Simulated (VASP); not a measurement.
# CuF (Pm-3m) in VASP: single point with HSE06

Aim: the single point of CuF with HSE06.

Everything below comes from runs of VASP 6.6.1. Logs are shortened: lines on timing, memory, paths and dates and some standing lists are left out, and cuts for length are marked.

### 1 The cell of the first run

The structure is cubic, space group Pm-3m (No. 221). The conventional cell has a = 2.766 Å, b = 2.766 Å, c = 2.766 Å, α = 90.00°, β = 90.00°, γ = 90.00°. Within 3.2 Å of Cu (site symmetry m-3m) lie 8 F at 2.40 Å and 6 Cu at 2.77 Å. F (site symmetry m-3m) has 8 Cu at 2.40 Å and 6 F at 2.77 Å within 3.2 Å.

### 2 Single point, HSE06

Contents of POSCAR:

```
CuF
1.0
    2.7660263586      0.0000000000      0.0000000000
    0.0000000000      2.7660263586      0.0000000000
    0.0000000000      0.0000000000      2.7660263586
Cu F
1 1
Direct
    0.0000000000      0.0000000000      0.0000000000
    0.5000000000      0.5000000000      0.5000000000
```

Contents of INCAR.step1:

```
ALGO = Normal
EDIFF = 1E-5
ENCUT = 520
GGA = PE
ISIF = 2
ISMEAR = -1
LASPH = True
LCHARG = False
LREAL = False
LWAVE = True
NBANDS = 16
NELM = 80
PREC = Accurate
SIGMA = 0.02
```

Contents of INCAR.step2:

```
ALGO = Normal
EDIFF = 1E-6
ENCUT = 520
GGA = PE
HFSCREEN = 0.2079
ISIF = 2
ISMEAR = -1
ISTART = 1
LASPH = True
LCHARG = False
LHFCALC = True
LREAL = False
LWAVE = False
NBANDS = 16
NELM = 80
PREC = Accurate
PRECFOCK = Normal
SIGMA = 0.02
```

Contents of KPOINTS:

```
k-points
0
Gamma
  6 6 6
```

Potentials or basis: VASP PAW PBE potentials, release 64 (Cu, F).

Launch:

```bash
$ cat potpaw_PBE.64/Cu/POTCAR potpaw_PBE.64/F/POTCAR > POTCAR
$ cp INCAR.step1 INCAR
$ mpirun -np 1 vasp_std > vasp.out
$ cp INCAR.step2 INCAR
$ mpirun -np 1 vasp_std > vasp.out
```

OUTCAR:

```text
EDIFF = 1E-6
   ENCUT = 520
   GGA = PE
   HFSCREEN = 0.2079
   ISIF = 2
   ISMEAR = -1
   ISTART = 1
   LASPH = True
   LHFCALC = True
   LREAL = False
   NELM = 80
   PREC = Accurate
   PRECFOCK = Normal

 ion  position               nearest neighbor table
   1  0.000  0.000  0.000-
   2  0.500  0.500  0.500-

  LATTYP: Found a simple cubic cell.
 ALAT       =     2.7660263586

  Lattice vectors:

 A1 = (   2.7660263586,   0.0000000000,   0.0000000000)
 A2 = (   0.0000000000,   2.7660263586,   0.0000000000)
 A3 = (   0.0000000000,   0.0000000000,   2.7660263586)

Analysis of symmetry for initial positions (statically):
=====================================================================
 Subroutine PRICEL returns:
 Original cell was already a primitive cell.

 Routine SETGRP: Setting up the symmetry group for a
 simple cubic supercell.

 Subroutine GETGRP returns: Found 48 space group operations
 (whereof 48 operations were pure point group operations)
 out of a pool of 48 trial point group operations.

The static configuration has the point symmetry O_h .

Analysis of symmetry for dynamics (positions and initial velocities):
=====================================================================
 Subroutine PRICEL returns:
 Original cell was already a primitive cell.

 Routine SETGRP: Setting up the symmetry group for a
 simple cubic supercell.

 Subroutine GETGRP returns: Found 48 space group operations
 (whereof 48 operations were pure point group operations)
 out of a pool of 48 trial point group operations.

The dynamic configuration has the point symmetry O_h .

 Subroutine INISYM returns: Found 48 space group operations
 (whereof 48 operations are pure point group operations),
 and found     1 'primitive' translations

----------------------------------------------------------------------------------------

                                     Primitive cell

  volume of cell :      21.1626

  direct lattice vectors                    reciprocal lattice vectors
     2.766026359  0.000000000  0.000000000     0.361529454  0.000000000  0.000000000
     0.000000000  2.766026359  0.000000000     0.000000000  0.361529454  0.000000000
     0.000000000  0.000000000  2.766026359     0.000000000  0.000000000  0.361529454

  length of vectors
     2.766026359  2.766026359  2.766026359     0.361529454  0.361529454  0.361529454

  position of ions in fractional coordinates (direct lattice)
     0.000000000  0.000000000  0.000000000
     0.500000000  0.500000000  0.500000000

  ion indices of the primitive-cell ions
   primitive index   ion index
                 1           1
                 2           2

----------------------------------------------------------------------------------------

 KPOINTS: k-points

Automatic generation of k-mesh.
 Grid dimensions read from file:
 generate k-points for:    6    6    6

 Generating k-lattice:

  Cartesian coordinates                     Fractional coordinates (reciprocal lattice)
     0.060254909  0.000000000  0.000000000     0.166666667  0.000000000  0.000000000
     0.000000000  0.060254909  0.000000000     0.000000000  0.166666667  0.000000000
     0.000000000  0.000000000  0.060254909     0.000000000  0.000000000  0.166666667

  Length of vectors
     0.060254909  0.060254909  0.060254909

  Shift w.r.t. Gamma in fractional coordinates (k-lattice)
     0.000000000  0.000000000  0.000000000

 Subroutine IBZKPT returns following result:
 ===========================================

 Found     20 irreducible k-points:

 Following reciprocal coordinates:
            Coordinates               Weight
  0.000000  0.000000  0.000000      1.000000
  0.166667  0.000000  0.000000      6.000000
  0.333333  0.000000  0.000000      6.000000
  0.500000  0.000000  0.000000      3.000000
  0.166667  0.166667  0.000000     12.000000
  0.333333  0.166667  0.000000     24.000000
[... 12 lines left out ...]
  0.500000  0.500000  0.333333      6.000000
  0.500000  0.500000  0.500000      1.000000
   k-points           NKPTS =     20   k-points in BZ     NKDIM =    216   number of bands    NBANDS=     16
   number of dos      NEDOS =    301   number of ions     NIONS =      2
   total plane-waves  NPLWV =  13824
   dimension x,y,z NGX =    24 NGY =   24 NGZ =   24
   dimension x,y,z NGXF=    48 NGYF=   48 NGZF=   48
   ions per type =               1   1
   NGX,Y,Z   is equivalent  to a cutoff of  14.42, 14.42, 14.42 a.u.
   NGXF,Y,Z  is equivalent  to a cutoff of  28.85, 28.85, 28.85 a.u.
 SYSTEM =  unknown system
   PREC   = accura    normal or accurate (medium, high low for compatibility)
   ISTART =      1    job   : 0-new  1-cont  2-samecut
   ICHARG =      0    charge: 1-file 2-atom 10-const
   ISPIN  =      1    spin polarized calculation?
   LNONCOLLINEAR =      F non collinear calculations
   LSORBIT =      F    spin-orbit coupling
   LASPH  =      T    aspherical Exc in radial PAW
   ENCUT  =  520.0 eV  38.22 Ry    6.18 a.u.   5.14  5.14  5.14*2*pi/ulx,y,z
   NELM   =     80;   NELMIN=  2; NELMDL=  0     # of ELM steps
   EDIFF  = 0.1E-05   stopping-criterion for ELM
   LREAL  =      F    real-space projection
   EDIFFG = 0.1E-04   stopping-criterion for IOM
   NSW    =      0    number of steps for IOM
   IBRION =     -1    ionic relax: 0-MD 1-quasi-New 2-CG
   NFREE  =      0    steps in history (QN), initial steepest desc. (CG)
   ISIF   =      2    stress and relaxation
   ISYM   =      3    0-nonsym 1-usesym 2-fastsym
   POTIM  = 0.5000    time-step for ionic-motion
   TEBEG  =    0.0;   TEEND  =   0.0 temperature during run
   PSTRESS=    0.0 pullay stress
   NELECT =      18.0000    total number of electrons
   NUPDOWN=      -1.0000    fix difference up-down
   EMIN   =  10.00;   EMAX   =-10.00  energy-range for DOS
   EFERMI =   0.00;   METHOD = LEGACY
   ISMEAR =    -1;   SIGMA  =   0.02  broadening in eV -4-tet -1-fermi 0-gaus
   EFERMI_NEDOS =   21; number of points for ismear=-14 and -15
   IALGO  =     38    algorithm
   IMIX   =      1    mixing-type and parameters
     AMIX     =   0.40;   BMIX     =  1.00
     AMIX_MAG =   1.60;   BMIX_MAG =  1.00
  volume/ion in A,a.u.               =      10.58        71.41
  Fermi-wavevector in a.u.,A,eV,Ry     =   1.551110  2.931173 32.734845  2.405943
  Thomas-Fermi vector in A             =   2.655677
   LORBIT       =      0    0 simple, 1 ext, 2 COOP (PROOUT), +10 PAW based schemes
   GGA     = PE    functional components
   LHFCALC =     T    Hartree Fock is set to
   PRECFOCK=normal    Normal, Fast or Accurate (Low or Medium for compatibility)
   ENCUT4O =  -1.0   cutoff for four orbital integrals eV
   NKREDX  =     1    reduce k-point grid by
   NKREDY  =     1    reduce k-point grid by
   NKREDZ  =     1    reduce k-point grid by
   AEXX    =    0.2500 exact exchange contribution
   HFSCREEN=    0.2079 screening length (either q_TF or 0.3 A-1)
   HFSCREENC=   0.2079 screening length for correlation (either q_TF or 0.3 A-1)
   ENCUTFOCK=  -1.0 apply spherical cutoff to Coloumb kernel
   IVDW    =     0    specifies the selected vdW correction
   LEPSILON=     F    determine dielectric tensor
   LRPA    =     F    only Hartree local field effects (RPA)
 non-spin polarized calculation
  energy-cutoff  :      520.00
  volume of cell :       21.16
 maximum number of plane-waves:       587
 NGX is ok and might be reduce to    24

 number of electron      18.0000018 magnetization

 Free energy of the ion-electron system (eV)
  ---------------------------------------------------
  ext. energy  EPLUGINS =         0.00000000
  ---------------------------------------------------
  free energy    TOTEN  =        -8.75644425 eV

  energy without entropy =       -8.75576788  energy(sigma->0) =       -8.75610606

 E-fermi :   3.3954     XC(G=0):  -9.4638

 val. band max:        3.3575921775   @ k =   0.5000   0.5000   0.5000
 cond. band min:       4.5599558550   @ k =   0.1667   0.0000   0.0000
 fundamental gap:      1.2023636774
 Fermi energy:         3.3954404098

 k-point     1 :       0.0000    0.0000    0.0000
  band No.  band energies     occupation
      1     -22.5097      2.00000
      2      -1.2672      2.00000
      3      -1.2672      2.00000
      4      -1.2672      2.00000
      5       1.3311      2.00000
      6       1.3311      2.00000
[... 8 lines left out ...]
     15      22.7819      0.00000
     16      36.5757      0.00000

 k-point     2 :       0.1667    0.0000    0.0000
  band No.  band energies     occupation
      1     -22.4143      2.00000
      2      -2.4170      2.00000
      3      -1.3093      2.00000
      4      -1.3093      2.00000
      5       1.3871      2.00000
      6       1.7466      2.00000
[... 8 lines left out ...]
     15      25.6679      0.00000
     16      32.1100      0.00000

 k-point     3 :       0.3333    0.0000    0.0000
  band No.  band energies     occupation
      1     -22.2166      2.00000
      2      -3.9776      2.00000
      3      -1.3921      2.00000
      4      -1.3921      2.00000
      5       1.5008      2.00000
      6       2.5003      2.00000
[... 8 lines left out ...]
     15      28.1758      0.00000
     16      29.5629      0.00000

 k-point     4 :       0.5000    0.0000    0.0000
  band No.  band energies     occupation
      1     -22.1143      2.00000
      2      -4.6059      2.00000
      3      -1.4330      2.00000
      4      -1.4330      2.00000
      5       1.5586      2.00000
      6       2.7993      2.00000
[... 8 lines left out ...]
     15      26.3774      0.00000
     16      32.1923      0.00000
[... 248 lines left out ...]
 k-point    18 :       0.5000    0.3333    0.3333
  band No.  band energies     occupation
      1     -21.6961      2.00000
      2      -3.3935      2.00000
      3      -2.8900      2.00000
      4      -2.7603      2.00000
      5       2.5195      2.00000
      6       2.6928      2.00000
[... 8 lines left out ...]
     15      23.7451      0.00000
     16      25.7207      0.00000

 k-point    19 :       0.5000    0.5000    0.3333
  band No.  band energies     occupation
      1     -21.6229      2.00000
      2      -3.3109      2.00000
      3      -3.3109      2.00000
      4      -2.8215      2.00000
      5       2.8970      2.00000
      6       2.9153      2.00000
[... 8 lines left out ...]
     15      24.5998      0.00000
     16      24.5998      0.00000

 k-point    20 :       0.5000    0.5000    0.5000
  band No.  band energies     occupation
      1     -21.5480      2.00000
      2      -3.3204      2.00000
      3      -3.3204      2.00000
      4      -3.3204      2.00000
      5       3.1459      1.99999
      6       3.1459      1.99999
[... 8 lines left out ...]
     15      24.0862      0.00000
     16      24.0862      0.00000

------------------------ aborting loop because EDIFF is reached ----------------------------------------

  FORCE on cell =-STRESS in cart. coord.  units (eV):
  Direction    XX          YY          ZZ          XY          YZ          ZX
  --------------------------------------------------------------------------------------
  -------------------------------------------------------------------------------------
  Total       -0.0447926     -0.0447926     -0.0447926      0.0000000      0.0000000     -0.0000000
  in kB       -3.3911539     -3.3911539     -3.3911539      0.0000000      0.0000000     -0.0000000
  external PRESSURE =      -3.3911539 kB  Pullay stress =       0.0000000 kB

 VOLUME and BASIS-vectors are now :
 -----------------------------------------------------------------------------
  energy-cutoff  :      520.00
  volume of cell :       21.16
      direct lattice vectors                 reciprocal lattice vectors
     2.766026359  0.000000000  0.000000000     0.361529454  0.000000000  0.000000000
     0.000000000  2.766026359  0.000000000     0.000000000  0.361529454  0.000000000
     0.000000000  0.000000000  2.766026359     0.000000000  0.000000000  0.361529454

 POSITION                                       TOTAL-FORCE (eV/Angst)
 -----------------------------------------------------------------------------------
      0.00000      0.00000      0.00000         0.000000      0.000000      0.000000
      1.38301      1.38301      1.38301         0.000000      0.000000      0.000000
 -----------------------------------------------------------------------------------
    total drift:                                0.000000      0.000000      0.000000

  FREE ENERGIE OF THE ION-ELECTRON SYSTEM (eV)
  ---------------------------------------------------
  free  energy   TOTEN  =        -8.7564442453 eV

  energy  without entropy=       -8.7557678788  energy(sigma->0) =       -8.75610606
```

Run time: 17 min. Hardware: 1 thread of Intel Xeon (Emerald Rapids), shared host; peak memory 0.25 GiB.

Results:

| Quantity | Value |
| --- | --- |
| Free energy | -8.7564 eV |
| Pressure | -0.3 GPa |
| Band gap on the k mesh | zero (bands 9 and 10 overlap by 0.02 eV) |

Levels at points of the mesh, in eV from the Fermi level:
```csv
k point,band 6,band 7,band 8,band 9,band 10,band 11,band 12,band 13
"(0.00, 0.00, 0.00)",-2.06,-0.64,-0.64,-0.64,-0.06,17.36,17.36,19.39
"(0.50, 0.00, 0.00)",-0.60,-0.52,-0.39,-0.39,6.10,6.96,18.95,18.95
"(0.50, 0.50, 0.00)",-1.53,-1.05,-1.05,-0.08,7.08,10.72,10.72,16.88
"(0.50, 0.50, 0.50)",-0.25,-0.25,-0.04,-0.04,8.93,8.93,8.93,14.03
```

Caveat: the k points lie up to 0.38 Å⁻¹ apart; the structure was generated, so it needn't be the stable form of CuF; the PAW data sets were made with another functional, which shifts forces and pressure a little.

The gap in the log of VASP goes by the Fermi energy; the results here count the filled bands.